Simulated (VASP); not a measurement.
# Ca (Im-3m) in VASP: further runs

Runs on Ca. Level: PBEsol. Tasks: single point, relaxation of cell and atoms.

Program: VASP 6.6.1. These are calculated values, not measurements. Logs are shortened: lines on timing, memory, paths and dates and some standing lists are left out, and cuts for length are marked.

### Step 1. The cell of the first run

Symmetry: Im-3m, No. 229, cubic system. Conventional cell: a = 4.325 Å, b = 4.325 Å, c = 4.325 Å, α = 90.00°, β = 90.00°, γ = 90.00°. Ca (site symmetry m-3m) has 14 Ca at 3.75 to 4.33 Å within 4.9 Å.

This isn't the form of Ca at room conditions, which is fcc.

### Step 2. Single point, PBEsol

The input, INCAR:

```
  PREC = Accurate
  ENCUT = 520
  EDIFF = 1E-6
  ISMEAR = 0
  SIGMA = 0.1
  LREAL = F
  LASPH = T
  NELM = 80
  ALGO = Fast
  ISIF = 2
  LWAVE = F
  LCHARG = F
  GGA = PS
  NBANDS = 11
```

The input, KPOINTS:

```
regular mesh
0
Gamma
  18 18 18
```

The input, POSCAR:

```
Ca
1.0
   -2.1626918939      2.1626918939      2.1626918939
    2.1626918939     -2.1626918939      2.1626918939
    2.1626918939      2.1626918939     -2.1626918939
Ca
1
Direct
    0.0000000000      0.0000000000      0.0000000000
```

Potentials or basis: VASP PAW PBE potentials, release 64 (Ca_sv).

Command:

```
cat potpaw_PBE.64/Ca_sv/POTCAR > POTCAR
mpirun -np 1 vasp_std > vasp.out
```

OUTCAR:

```text
PREC = Accurate
   ENCUT = 520
   EDIFF = 1E-6
   ISMEAR = 0
   LREAL = F
   LASPH = T
   NELM = 80
   ISIF = 2
   GGA = PS

 ion  position               nearest neighbor table
   1  0.000  0.000  0.000-

  LATTYP: Found a body centered cubic cell.
 ALAT       =     4.3253837878

  Lattice vectors:

 A1 = (  -2.1626918939,   2.1626918939,   2.1626918939)
 A2 = (   2.1626918939,  -2.1626918939,   2.1626918939)
 A3 = (   2.1626918939,   2.1626918939,  -2.1626918939)

Analysis of symmetry for initial positions (statically):
=====================================================================
 Subroutine PRICEL returns:
 Original cell was already a primitive cell.

 Routine SETGRP: Setting up the symmetry group for a
 body centered cubic supercell.

 Subroutine GETGRP returns: Found 48 space group operations
 (whereof 48 operations were pure point group operations)
 out of a pool of 48 trial point group operations.

The static configuration has the point symmetry O_h .

Analysis of symmetry for dynamics (positions and initial velocities):
=====================================================================
 Subroutine PRICEL returns:
 Original cell was already a primitive cell.

 Routine SETGRP: Setting up the symmetry group for a
 body centered cubic supercell.

 Subroutine GETGRP returns: Found 48 space group operations
 (whereof 48 operations were pure point group operations)
 out of a pool of 48 trial point group operations.

The dynamic configuration has the point symmetry O_h .

 Subroutine INISYM returns: Found 48 space group operations
 (whereof 48 operations are pure point group operations),
 and found     1 'primitive' translations

----------------------------------------------------------------------------------------

                                     Primitive cell

  volume of cell :      40.4617

  direct lattice vectors                    reciprocal lattice vectors
    -2.162691894  2.162691894  2.162691894     0.000000000  0.231193357  0.231193357
     2.162691894 -2.162691894  2.162691894     0.231193357  0.000000000  0.231193357
     2.162691894  2.162691894 -2.162691894     0.231193357  0.231193357  0.000000000

  length of vectors
     3.745892241  3.745892241  3.745892241     0.326956782  0.326956782  0.326956782

  position of ions in fractional coordinates (direct lattice)
     0.000000000  0.000000000  0.000000000

  ion indices of the primitive-cell ions
   primitive index   ion index
                 1           1

----------------------------------------------------------------------------------------

 KPOINTS: regular mesh

Automatic generation of k-mesh.
 Grid dimensions read from file:
 generate k-points for:   18   18   18

 Generating k-lattice:

  Cartesian coordinates                     Fractional coordinates (reciprocal lattice)
     0.000000000  0.012844075  0.012844075     0.055555556  0.000000000  0.000000000
     0.012844075  0.000000000  0.012844075     0.000000000  0.055555556  0.000000000
     0.012844075  0.012844075  0.000000000     0.000000000  0.000000000  0.055555556

  Length of vectors
     0.018164266  0.018164266  0.018164266

  Shift w.r.t. Gamma in fractional coordinates (k-lattice)
     0.000000000  0.000000000  0.000000000

 Subroutine IBZKPT returns following result:
 ===========================================

 Found    195 irreducible k-points:

 Following reciprocal coordinates:
            Coordinates               Weight
  0.000000  0.000000  0.000000      1.000000
  0.055556  0.000000  0.000000     12.000000
  0.111111  0.000000  0.000000     12.000000
  0.166667  0.000000  0.000000     12.000000
  0.222222  0.000000  0.000000     12.000000
  0.277778  0.000000  0.000000     12.000000
[... 16 lines left out ...]
  0.333333  0.111111  0.000000     48.000000
  0.388889  0.111111  0.000000     48.000000
 [... further k-points ...]
   k-points           NKPTS =    195   k-points in BZ     NKDIM =    195   number of bands    NBANDS=     11
   number of dos      NEDOS =    301   number of ions     NIONS =      1
   total plane-waves  NPLWV =  21952
   dimension x,y,z NGX =    28 NGY =   28 NGZ =   28
   dimension x,y,z NGXF=    56 NGYF=   56 NGZF=   56
   ions per type =               1
   NGX,Y,Z   is equivalent  to a cutoff of  12.43, 12.43, 12.43 a.u.
   NGXF,Y,Z  is equivalent  to a cutoff of  24.85, 24.85, 24.85 a.u.
 SYSTEM =  unknown system
   PREC   = accura    normal or accurate (medium, high low for compatibility)
   ISTART =      0    job   : 0-new  1-cont  2-samecut
   ICHARG =      2    charge: 1-file 2-atom 10-const
   ISPIN  =      1    spin polarized calculation?
   LNONCOLLINEAR =      F non collinear calculations
   LSORBIT =      F    spin-orbit coupling
   LASPH  =      T    aspherical Exc in radial PAW
   ENCUT  =  520.0 eV  38.22 Ry    6.18 a.u.   6.96  6.96  6.96*2*pi/ulx,y,z
   NELM   =     80;   NELMIN=  2; NELMDL= -5     # of ELM steps
   EDIFF  = 0.1E-05   stopping-criterion for ELM
   LREAL  =      F    real-space projection
   EDIFFG = 0.1E-04   stopping-criterion for IOM
   NSW    =      0    number of steps for IOM
   IBRION =     -1    ionic relax: 0-MD 1-quasi-New 2-CG
   NFREE  =      0    steps in history (QN), initial steepest desc. (CG)
   ISIF   =      2    stress and relaxation
   ISYM   =      2    0-nonsym 1-usesym 2-fastsym
   POTIM  = 0.5000    time-step for ionic-motion
   TEBEG  =    0.0;   TEEND  =   0.0 temperature during run
   PSTRESS=    0.0 pullay stress
   NELECT =      10.0000    total number of electrons
   NUPDOWN=      -1.0000    fix difference up-down
   EMIN   =  10.00;   EMAX   =-10.00  energy-range for DOS
   EFERMI =   0.00;   METHOD = LEGACY
   ISMEAR =     0;   SIGMA  =   0.10  broadening in eV -4-tet -1-fermi 0-gaus
   EFERMI_NEDOS =   21; number of points for ismear=-14 and -15
   IALGO  =     68    algorithm
   IMIX   =      4    mixing-type and parameters
     AMIX     =   0.40;   BMIX     =  1.00
     AMIX_MAG =   1.60;   BMIX_MAG =  1.00
  volume/ion in A,a.u.               =      40.46       273.05
  Fermi-wavevector in a.u.,A,eV,Ry     =   1.027370  1.941448 14.360799  1.055489
  Thomas-Fermi vector in A             =   2.161311
   LORBIT       =      0    0 simple, 1 ext, 2 COOP (PROOUT), +10 PAW based schemes
   GGA     = PS    functional components
   LHFCALC =     F    Hartree Fock is set to
   AEXX    =    0.0000 exact exchange contribution
   IVDW    =     0    specifies the selected vdW correction
   LEPSILON=     F    determine dielectric tensor
   LRPA    =     F    only Hartree local field effects (RPA)
 non-spin polarized calculation
 RMM-DIIS sequential band-by-band and
 Gauss-broadening in eV      SIGMA  =   0.10
  energy-cutoff  :      520.00
  volume of cell :       40.46
 maximum number of plane-waves:      1112
   NGX = 13   NGY = 13   NGZ = 13

 number of electron      10.0000002 magnetization

 Free energy of the ion-electron system (eV)
  ---------------------------------------------------
  ext. energy  EPLUGINS =         0.00000000
  ---------------------------------------------------
  free energy    TOTEN  =        -2.12093211 eV

  energy without entropy =       -2.11193298  energy(sigma->0) =       -2.11643254

 E-fermi :   2.1243     XC(G=0):  -7.9428

 val. band max:        2.1235102066   @ k =  -0.4444  -0.4444   0.2222
 cond. band min:       2.1244767466   @ k =   0.5000   0.5000   0.2778
 fundamental gap:      0.0009665400
 Fermi energy:         2.1243169779

 k-point     1 :       0.0000    0.0000    0.0000
  band No.  band energies     occupation
      1     -39.6712      2.00000
      2     -20.6561      2.00000
      3     -20.6561      2.00000
      4     -20.6561      2.00000
      5      -2.0463      2.00000
      6       4.4516      0.00000
      7       4.4516      0.00000
      8       4.4516      0.00000
      9       5.5667      0.00000
     10       5.5667      0.00000
     11      12.5330      0.00000

 k-point     2 :       0.0556    0.0000    0.0000
  band No.  band energies     occupation
      1     -39.6706      2.00000
      2     -20.6613      2.00000
      3     -20.6578      2.00000
      4     -20.6561      2.00000
      5      -1.9881      2.00000
      6       4.4141      0.00000
      7       4.4307      0.00000
      8       4.4963      0.00000
      9       5.5191      0.00000
     10       5.5674      0.00000
     11      12.5369      0.00000

 k-point     3 :       0.1111    0.0000    0.0000
  band No.  band energies     occupation
      1     -39.6690      2.00000
      2     -20.6761      2.00000
      3     -20.6627      2.00000
      4     -20.6561      2.00000
      5      -1.8155      2.00000
      6       4.3094      0.00000
      7       4.3466      0.00000
      8       4.6290      0.00000
      9       5.4172      0.00000
     10       5.5718      0.00000
     11      12.2627      0.00000

 k-point     4 :       0.1667    0.0000    0.0000
  band No.  band energies     occupation
      1     -39.6666      2.00000
      2     -20.6986      2.00000
      3     -20.6701      2.00000
      4     -20.6561      2.00000
      5      -1.5343      2.00000
      6       4.1557      0.00000
      7       4.1578      0.00000
      8       4.8450      0.00000
      9       5.3472      0.00000
     10       5.5854      0.00000
     11      11.6304      0.00000

 k-point     5 :       0.2222    0.0000    0.0000
  band No.  band energies     occupation
      1     -39.6635      2.00000
      2     -20.7260      2.00000
      3     -20.6792      2.00000
      4     -20.6561      2.00000
      5      -1.1545      2.00000
      6       3.8570      0.00000
      7       3.9840      0.00000
      8       5.1357      0.00000
      9       5.3504      0.00000
     10       5.6140      0.00000
     11      10.7374      0.00000
[... 211 lines left out ...]
 k-point    21 :       0.2222    0.1111    0.0000
  band No.  band energies     occupation
      1     -39.6593      2.00000
      2     -20.7592      2.00000
      3     -20.6898      2.00000
      4     -20.6628      2.00000
      5      -0.5370      2.00000
      6       3.4474      0.00000
      7       3.7347      0.00000
      8       5.2852      0.00000
      9       5.6060      0.00000
     10       5.7612      0.00000
     11       9.7514      0.00000

 k-point    22 :       0.2778    0.1111    0.0000
  band No.  band energies     occupation
      1     -39.6565      2.00000
      2     -20.7820      2.00000
      3     -20.7006      2.00000
      4     -20.6631      2.00000
      5      -0.0179      2.00000
      6       3.0931      0.00000
      7       3.5867      0.00000
      8       5.3572      0.00000
      9       5.7939      0.00000
     10       5.9827      0.00000
     11       8.8769      0.00000

 k-point    23 :       0.3333    0.1111    0.0000
  band No.  band energies     occupation
      1     -39.6541      2.00000
      2     -20.8003      2.00000
      3     -20.7095      2.00000
      4     -20.6633      2.00000
      5       0.5303      2.00000
      6       2.7252      0.00000
      7       3.4725      0.00000
      8       5.4127      0.00000
      9       5.8225      0.00000
     10       6.3512      0.00000
     11       8.1855      0.00000

 k-point    24 :       0.3889    0.1111    0.0000
  band No.  band energies     occupation
      1     -39.6526      2.00000
      2     -20.8122      2.00000
      3     -20.7155      2.00000
      4     -20.6634      2.00000
      5       1.0476      2.00000
      6       2.3547      0.00112
      7       3.4003      0.00000
      8       5.4229      0.00000
      9       5.8561      0.00000
     10       6.6452      0.00000
     11       7.7444      0.00000

 [... further k-points ...]

------------------------ aborting loop because EDIFF is reached ----------------------------------------

  FORCE on cell =-STRESS in cart. coord.  units (eV):
  Direction    XX          YY          ZZ          XY          YZ          ZX
  --------------------------------------------------------------------------------------
  -------------------------------------------------------------------------------------
  Total       -0.0073168     -0.0073168     -0.0073168      0.0000000     -0.0000000      0.0000000
  in kB       -0.2897268     -0.2897268     -0.2897268      0.0000000     -0.0000000      0.0000000
  external PRESSURE =      -0.2897268 kB  Pullay stress =       0.0000000 kB

 VOLUME and BASIS-vectors are now :
 -----------------------------------------------------------------------------
  energy-cutoff  :      520.00
  volume of cell :       40.46
      direct lattice vectors                 reciprocal lattice vectors
    -2.162691894  2.162691894  2.162691894     0.000000000  0.231193357  0.231193357
     2.162691894 -2.162691894  2.162691894     0.231193357  0.000000000  0.231193357
     2.162691894  2.162691894 -2.162691894     0.231193357  0.231193357  0.000000000

 POSITION                                       TOTAL-FORCE (eV/Angst)
 -----------------------------------------------------------------------------------
      0.00000      0.00000      0.00000         0.000000      0.000000     -0.000000
 -----------------------------------------------------------------------------------
    total drift:                               -0.000000     -0.000000     -0.000000

  FREE ENERGIE OF THE ION-ELECTRON SYSTEM (eV)
  ---------------------------------------------------
  free  energy   TOTEN  =        -2.1209321134 eV

  energy  without entropy=       -2.1119329764  energy(sigma->0) =       -2.11643254
```

Run time: 83 s. Hardware: 1 thread of Intel Xeon 6975P-C (Granite Rapids), shared host; peak memory 0.21 GiB.

What came out:

- Free energy: -2.1209 eV
- Pressure: 0.0 GPa
- Band gap on the k mesh: zero (bands 5 and 6 overlap by 0.28 eV)

Caveat: the PAW data sets were made with another functional, which shifts forces and pressure a little.

### Step 3. Relaxation of cell and atoms, PBEsol

The input, INCAR:

```
SYSTEM = Ca
  ALGO = Fast
  EDIFF = 1E-6
  EDIFFG = -0.01
  ENCUT = 600
  GGA = PS
  IBRION = 2
  ISIF = 3
  ISMEAR = 0
  LASPH = .TRUE.
  LCHARG = .FALSE.
  LREAL = .FALSE.
  LWAVE = .FALSE.
  NELM = 100
  NSW = 100
  PREC = Accurate
  SIGMA = 0.1
```

The input, KPOINTS:

```
k-points
0
G
  18 18 18
  0 0 0
```

POSCAR is that of step 2.

Potentials or basis: VASP PAW PBE potentials, release 64 (Ca_sv).

Command:

```
cat potpaw_PBE.64/Ca_sv/POTCAR > POTCAR
mpirun -np 1 vasp_std > vasp.out
```

OUTCAR:

```text
SYSTEM = Ca
   EDIFF = 1E-6
   EDIFFG = -0.01
   ENCUT = 600
   GGA = PS
   IBRION = 2
   ISIF = 3
   ISMEAR = 0
   LASPH = .TRUE.
   LREAL = .FALSE.
   NELM = 100
   NSW = 100
   PREC = Accurate

 ion  position               nearest neighbor table
   1  0.000  0.000  0.000-

  LATTYP: Found a body centered cubic cell.
 ALAT       =     4.3253837878

  Lattice vectors:

 A1 = (  -2.1626918939,   2.1626918939,   2.1626918939)
 A2 = (   2.1626918939,  -2.1626918939,   2.1626918939)
 A3 = (   2.1626918939,   2.1626918939,  -2.1626918939)

Analysis of symmetry for initial positions (statically):
=====================================================================
 Subroutine PRICEL returns:
 Original cell was already a primitive cell.

 Routine SETGRP: Setting up the symmetry group for a
 body centered cubic supercell.

 Subroutine GETGRP returns: Found 48 space group operations
 (whereof 48 operations were pure point group operations)
 out of a pool of 48 trial point group operations.

The static configuration has the point symmetry O_h .

Analysis of symmetry for dynamics (positions and initial velocities):
[... 167 lines left out ...]
 Fermi energy:         2.1242090366

 k-point     1 :       0.0000    0.0000    0.0000
  band No.  band energies     occupation
      1     -39.6709      2.00000
      2     -20.6561      2.00000
      3     -20.6561      2.00000
      4     -20.6561      2.00000
      5      -2.0465      2.00000
      6       4.4515      0.00000
      7       4.4515      0.00000
      8       4.4515      0.00000
      9       5.5667      0.00000
[... 265 lines left out ...]
 k-point    24 :       0.3889    0.1111    0.0000
  band No.  band energies     occupation
      1     -39.6524      2.00000
      2     -20.8121      2.00000
      3     -20.7155      2.00000
      4     -20.6634      2.00000
      5       1.0474      2.00000
      6       2.3546      0.00112
      7       3.4002      0.00000
      8       5.4240      0.00000
      9       5.8624      0.00000

 [... further k-points ...]

------------------------ aborting loop because EDIFF is reached ----------------------------------------

  FORCE on cell =-STRESS in cart. coord.  units (eV):
  Direction    XX          YY          ZZ          XY          YZ          ZX
  --------------------------------------------------------------------------------------
  -------------------------------------------------------------------------------------
  Total       -0.0039415     -0.0039415     -0.0039415      0.0000000     -0.0000000      0.0000000
  in kB       -0.1560748     -0.1560748     -0.1560748      0.0000000     -0.0000000      0.0000000
  external PRESSURE =      -0.1560748 kB  Pullay stress =       0.0000000 kB

 VOLUME and BASIS-vectors are now :
 -----------------------------------------------------------------------------
  energy-cutoff  :      600.00
  volume of cell :       40.46
      direct lattice vectors                 reciprocal lattice vectors
    -2.162691894  2.162691894  2.162691894     0.000000000  0.231193357  0.231193357
     2.162691894 -2.162691894  2.162691894     0.231193357  0.000000000  0.231193357
     2.162691894  2.162691894 -2.162691894     0.231193357  0.231193357  0.000000000

 POSITION                                       TOTAL-FORCE (eV/Angst)
 -----------------------------------------------------------------------------------
      0.00000      0.00000      0.00000        -0.000000     -0.000000     -0.000000
 -----------------------------------------------------------------------------------
    total drift:                               -0.000000     -0.000000      0.000000

  FREE ENERGIE OF THE ION-ELECTRON SYSTEM (eV)
  ---------------------------------------------------
  free  energy   TOTEN  =        -2.1210888494 eV

  energy  without entropy=       -2.1120896720  energy(sigma->0) =       -2.11658926

 reached required accuracy - stopping structural energy minimisation
```

OSZICAR:

```text
N       E                     dE             d eps       ncg     rms          rms(c)
DAV:   1     0.677881653243E+02    0.67788E+02   -0.55018E+03  3510   0.112E+03
DAV:   2    -0.709035566382E+00   -0.68497E+02   -0.68222E+02  3605   0.240E+02
DAV:   3    -0.207460959899E+01   -0.13656E+01   -0.13555E+01  5566   0.358E+01
DAV:   4    -0.212977380892E+01   -0.55164E-01   -0.55085E-01  5100   0.531E+00
DAV:   5    -0.213082263409E+01   -0.10488E-02   -0.10481E-02  5919   0.477E-01    0.224E+00
RMM:   6    -0.212375907932E+01    0.70636E-02   -0.71735E-03  3519   0.123E+00    0.138E+00
RMM:   7    -0.212095633203E+01    0.28027E-02   -0.20549E-02  3514   0.228E+00    0.105E-01
RMM:   8    -0.212092987086E+01    0.26461E-04   -0.47550E-03  3816   0.843E-01    0.283E-02
RMM:   9    -0.212104262943E+01   -0.11276E-03   -0.15253E-03  4150   0.405E-01    0.309E-02
RMM:  10    -0.212107871013E+01   -0.36081E-04   -0.27700E-04  4154   0.158E-01    0.392E-02
RMM:  11    -0.212108432505E+01   -0.56149E-05   -0.15632E-04  4137   0.135E-01    0.281E-02
RMM:  12    -0.212108720723E+01   -0.28822E-05   -0.44199E-05  4122   0.533E-02    0.229E-02
RMM:  13    -0.212108833077E+01   -0.11235E-05   -0.10996E-05  3023   0.199E-02    0.397E-03
RMM:  14    -0.212108884938E+01   -0.51861E-06   -0.16860E-06  2776   0.993E-03
   1 F= -.21210888E+01 E0= -.21165893E+01  d E =-.212109E+01
```

Wall time 79 s (1 thread of Intel Xeon 6975P-C (Granite Rapids), shared host); peak memory 0.23 GiB.

Results:

```
Free energy             : -2.1211 eV
Pressure after relaxing : 0.0 GPa
Band gap on the k mesh  : zero (bands 5 and 6 overlap by 0.28 eV)
```

Final structure:
```yaml
crystal:
  lattice:
    - [-2.16269, 2.16269, 2.16269]
    - [2.16269, -2.16269, 2.16269]
    - [2.16269, 2.16269, -2.16269]
  atoms:
    - { symbol: Ca, position: [0.00000, 0.00000, 0.00000] }
```

Caveat: the PAW data sets were made with another functional, which shifts forces and pressure a little.
